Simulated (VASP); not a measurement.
# Al in VASP: further runs, part 2 of 2

VASP 6.6.1.

### Step 4. Single point, LDA

Input file INCAR:

```
SYSTEM = Al
ALGO = Normal
DIPOL = 0.5 0.5 0.500
EDIFF = 1E-6
ENCUT = 520
GGA = CA
IDIPOL = 3
ISIF = 2
ISMEAR = -1
LASPH = .True.
LCHARG = .False.
LDIPOL = .True.
LREAL = .False.
LWAVE = .False.
NBANDS = 16
NELM = 100
PREC = Accurate
SIGMA = 0.08
```

Input file KPOINTS:

```
k-points
0
Gamma
  14 10 1
  0 0 0
```

Input file POSCAR:

```
Al
1.0
    2.8165331402      0.0000000000      0.0000000000
    0.0000000000      3.9831793658      0.0000000000
    0.0000000000      0.0000000000     21.6331000000
Al
5
Direct
    0.0000000000      0.0000000000      0.3733999872
    0.5000000000      0.5000000000      0.4349024041
    0.0000000000      0.0000000000      0.5000000000
    0.5000000000      0.5000000000      0.5650975959
    0.0000000000      0.0000000000      0.6266000129
```

Potentials or basis: VASP PAW LDA potentials, release 64 (Al).

Run with:

```
cat potpaw_LDA.64/Al/POTCAR > POTCAR
mpirun -np 1 vasp_std > vasp.out
```

OUTCAR:

```text
SYSTEM = Al
   EDIFF = 1E-6
   ENCUT = 520
   GGA = CA
   ISIF = 2
   ISMEAR = -1
   LASPH = .True.
   LREAL = .False.
   NELM = 100
   PREC = Accurate

 ion  position               nearest neighbor table
   1  0.000  0.000  0.373-   3 2.74   2 2.78   2 2.78   2 2.78   2 2.78
   2  0.500  0.500  0.435-   1 2.78   1 2.78   1 2.78   1 2.78   4 2.82   3 2.82   3 2.82   3 2.82
                             3 2.82
   3  0.000  0.000  0.500-   1 2.74   5 2.74   4 2.82   2 2.82   2 2.82   4 2.82   2 2.82   4 2.82
                             2 2.82   4 2.82
   4  0.500  0.500  0.565-   5 2.78   5 2.78   5 2.78   5 2.78   2 2.82   3 2.82   3 2.82   3 2.82
                             3 2.82
   5  0.000  0.000  0.627-   3 2.74   4 2.78   4 2.78   4 2.78   4 2.78

[... 666 lines left out ...]
  Total       -1.5173914     -0.9107449      0.0492361      0.0000000      0.0000000      0.0000000
  in kB      -10.0171626     -6.0123444      0.3250357      0.0000000      0.0000000      0.0000000
  external PRESSURE =      -5.2348238 kB  Pullay stress =       0.0000000 kB

 VOLUME and BASIS-vectors are now :
 -----------------------------------------------------------------------------
  energy-cutoff  :      520.00
  volume of cell :      242.70
      direct lattice vectors                 reciprocal lattice vectors
     2.816533140  0.000000000  0.000000000     0.355046417  0.000000000  0.000000000
     0.000000000  3.983179366  0.000000000     0.000000000  0.251055729  0.000000000
     0.000000000  0.000000000 21.633100000     0.000000000  0.000000000  0.046225460

 POSITION                                       TOTAL-FORCE (eV/Angst)
 -----------------------------------------------------------------------------------
      0.00000      0.00000      8.07780         0.000000     -0.000000     -0.008395
      1.40827      1.99159      9.40829         0.000000     -0.000000     -0.002405
      0.00000      0.00000     10.81655         0.000000     -0.000000      0.000000
      1.40827      1.99159     12.22481         0.000000      0.000000      0.002405
      0.00000      0.00000     13.55530         0.000000     -0.000000      0.008395
 -----------------------------------------------------------------------------------
    total drift:                               -0.000000     -0.000000     -0.000000

  FREE ENERGIE OF THE ION-ELECTRON SYSTEM (eV)
  ---------------------------------------------------
  free  energy   TOTEN  =       -19.3901806164 eV

  energy  without entropy=      -19.3548725416  energy(sigma->0) =      -19.37252658

 vacuum level on the upper side and lower side of the slab         4.032         4.032
```

OSZICAR:

```text
N       E                     dE             d eps       ncg     rms          rms(c)
DAV:   1     0.390245880935E+02    0.39025E+02   -0.43062E+03  1536   0.629E+02
DAV:   2    -0.182355735735E+02   -0.57260E+02   -0.51902E+02  2176   0.109E+02
DAV:   3    -0.205194381440E+02   -0.22839E+01   -0.22439E+01  2080   0.227E+01
[... 13 lines left out ...]
DAV:  17    -0.193901382631E+02   -0.17370E-04   -0.21032E-06  1792   0.318E-03    0.968E-04
DAV:  18    -0.193901615235E+02   -0.23260E-04   -0.24505E-06  1624   0.309E-03    0.153E-03
DAV:  19    -0.193901733303E+02   -0.11807E-04   -0.41956E-07  1536   0.184E-03    0.715E-04
DAV:  20    -0.193901796456E+02   -0.63153E-05   -0.40954E-07  1544   0.118E-03    0.243E-04
DAV:  21    -0.193901806164E+02   -0.97071E-06   -0.43938E-08  1336   0.537E-04
   1 F= -.19390181E+02 E0= -.19372527E+02  d E =-.353081E-01
```

Run time: 1.8 min. Hardware: 1 thread of AMD EPYC 9R45 (Zen 5), shared host; peak memory 0.3 GiB.

Results:

```yaml
Free_energy: -19.3902 eV
Largest_force: 0.008 eV/Å
Band_gap_on_the_k_mesh: zero (an odd number of electrons rules out a gap without spin polarisation)
```

Forces in eV/Å, atoms in the order of the input:
```
Al   0.000  0.000 -0.008
Al   0.000  0.000 -0.002
Al   0.000  0.000  0.000
Al   0.000  0.000  0.002
Al   0.000  0.000  0.008
```

Levels at points of the mesh, in eV from the Fermi level:
```tsv
k point	band 5	band 6	band 7	band 8	band 9	band 10
(0.00, 0.00, 0.00)	-2.59	-1.10	-0.94	-0.76	0.70	1.78
(0.50, 0.00, 0.00)	-2.29	-1.50	0.64	1.45	1.58	1.73
(0.00, 0.50, 0.00)	-4.62	-3.61	-2.07	-0.03	0.89	2.95
(0.50, 0.50, 0.00)	-2.81	-2.77	-2.61	-1.38	-0.75	0.52
```

### Step 5. Single point, LDA

Input file INCAR:

```
ALGO = Normal ; DIPOL = 0.5 0.5 0.500
EDIFF = 1E-6 ; ENCUT = 520
IDIPOL = 3 ; ISIF = 2
ISMEAR = -1 ; LASPH = True
LCHARG = True ; LDIPOL = True
LELF = True ; LREAL = False
LVACPOTAV = True ; LVHAR = True
LWAVE = False ; NBANDS = 16
NELM = 60 ; PREC = Accurate
SIGMA = 0.08
```

Input file KPOINTS:

```
k-points
0
Gamma
  14 10 1
```

POSCAR is that of step 4.

Potentials or basis: VASP PAW LDA potentials, release 64 (Al).

Run with:

```
cat potpaw_LDA.64/Al/POTCAR > POTCAR
mpirun -np 1 vasp_std > vasp.out
```

OUTCAR:

```text
EDIFF = 1E-6
   ENCUT = 520
   ISIF = 2
   ISMEAR = -1
   LASPH = True
   LREAL = False
   NELM = 60
   PREC = Accurate

 ion  position               nearest neighbor table
   1  0.000  0.000  0.373-   3 2.74   2 2.78   2 2.78   2 2.78   2 2.78
   2  0.500  0.500  0.435-   1 2.78   1 2.78   1 2.78   1 2.78   4 2.82   3 2.82   3 2.82   3 2.82
                             3 2.82
   3  0.000  0.000  0.500-   1 2.74   5 2.74   4 2.82   2 2.82   2 2.82   4 2.82   2 2.82   4 2.82
                             2 2.82   4 2.82
   4  0.500  0.500  0.565-   5 2.78   5 2.78   5 2.78   5 2.78   2 2.82   3 2.82   3 2.82   3 2.82
                             3 2.82
   5  0.000  0.000  0.627-   3 2.74   4 2.78   4 2.78   4 2.78   4 2.78

  LATTYP: Found a simple orthorhombic cell.
 ALAT       =     2.8165331402
 B/A-ratio  =     1.4142135624
 C/A-ratio  =     7.6807546452

  Lattice vectors:

 A1 = (   2.8165331402,   0.0000000000,   0.0000000000)
 A2 = (   0.0000000000,   3.9831793658,   0.0000000000)
 A3 = (   0.0000000000,   0.0000000000,  21.6331000000)

Analysis of symmetry for initial positions (statically):
=====================================================================
 Subroutine PRICEL returns:
[... 190 lines left out ...]
      3      -6.4104      2.00000
      4      -3.4969      2.00000
      5      -2.6015      2.00000
      6      -1.1130      2.00000
[... 433 lines left out ...]
      3      -4.5347      2.00000
      4      -4.0746      2.00000
      5      -2.0182      2.00000
      6      -1.2212      2.00000
[... 8 lines left out ...]
     15       4.7111      0.00000
     16       4.9531      0.00000

 [... further k-points ...]

------------------------ aborting loop because EDIFF is reached ----------------------------------------

  FORCE on cell =-STRESS in cart. coord.  units (eV):
  Direction    XX          YY          ZZ          XY          YZ          ZX
  --------------------------------------------------------------------------------------
  -------------------------------------------------------------------------------------
  Total       -1.5173914     -0.9107449      0.0492361      0.0000000      0.0000000      0.0000000
  in kB      -10.0171626     -6.0123444      0.3250357      0.0000000      0.0000000      0.0000000
  external PRESSURE =      -5.2348238 kB  Pullay stress =       0.0000000 kB

 VOLUME and BASIS-vectors are now :
 -----------------------------------------------------------------------------
  energy-cutoff  :      520.00
  volume of cell :      242.70
      direct lattice vectors                 reciprocal lattice vectors
     2.816533140  0.000000000  0.000000000     0.355046417  0.000000000  0.000000000
     0.000000000  3.983179366  0.000000000     0.000000000  0.251055729  0.000000000
     0.000000000  0.000000000 21.633100000     0.000000000  0.000000000  0.046225460

 POSITION                                       TOTAL-FORCE (eV/Angst)
 -----------------------------------------------------------------------------------
      0.00000      0.00000      8.07780         0.000000     -0.000000     -0.008395
      1.40827      1.99159      9.40829         0.000000     -0.000000     -0.002405
      0.00000      0.00000     10.81655         0.000000     -0.000000      0.000000
      1.40827      1.99159     12.22481         0.000000      0.000000      0.002405
      0.00000      0.00000     13.55530         0.000000     -0.000000      0.008395
 -----------------------------------------------------------------------------------
    total drift:                               -0.000000     -0.000000     -0.000000

  FREE ENERGIE OF THE ION-ELECTRON SYSTEM (eV)
  ---------------------------------------------------
  free  energy   TOTEN  =       -19.3901806164 eV

  energy  without entropy=      -19.3548725416  energy(sigma->0) =      -19.37252658

 vacuum level on the upper side and lower side of the slab         4.122         4.122
```

OSZICAR:

```text
N       E                     dE             d eps       ncg     rms          rms(c)
DAV:   1     0.390245880935E+02    0.39025E+02   -0.43062E+03  1536   0.629E+02
DAV:   2    -0.182355735735E+02   -0.57260E+02   -0.51902E+02  2176   0.109E+02
DAV:   3    -0.205194381440E+02   -0.22839E+01   -0.22439E+01  2080   0.227E+01
[... 13 lines left out ...]
DAV:  17    -0.193901382631E+02   -0.17370E-04   -0.21032E-06  1792   0.318E-03    0.968E-04
DAV:  18    -0.193901615235E+02   -0.23260E-04   -0.24505E-06  1624   0.309E-03    0.153E-03
DAV:  19    -0.193901733303E+02   -0.11807E-04   -0.41956E-07  1536   0.184E-03    0.715E-04
DAV:  20    -0.193901796456E+02   -0.63153E-05   -0.40954E-07  1544   0.118E-03    0.243E-04
DAV:  21    -0.193901806164E+02   -0.97071E-06   -0.43938E-08  1336   0.537E-04
   1 F= -.19390181E+02 E0= -.19372527E+02  d E =-.353081E-01
```

Wall time 1.8 min (1 thread of AMD EPYC 9R45 (Zen 5), shared host); peak memory 0.3 GiB.

What came out:

```yaml
Free_energy: -19.3902 eV
Largest_force: 0.008 eV/Å
Band_gap_on_the_k_mesh: zero (an odd number of electrons rules out a gap without spin polarisation)
```

Forces in eV/Å, atoms in the order of the input:
```
Al   0.000  0.000 -0.008
Al   0.000  0.000 -0.002
Al   0.000  0.000  0.000
Al   0.000  0.000  0.002
Al   0.000  0.000  0.008
```
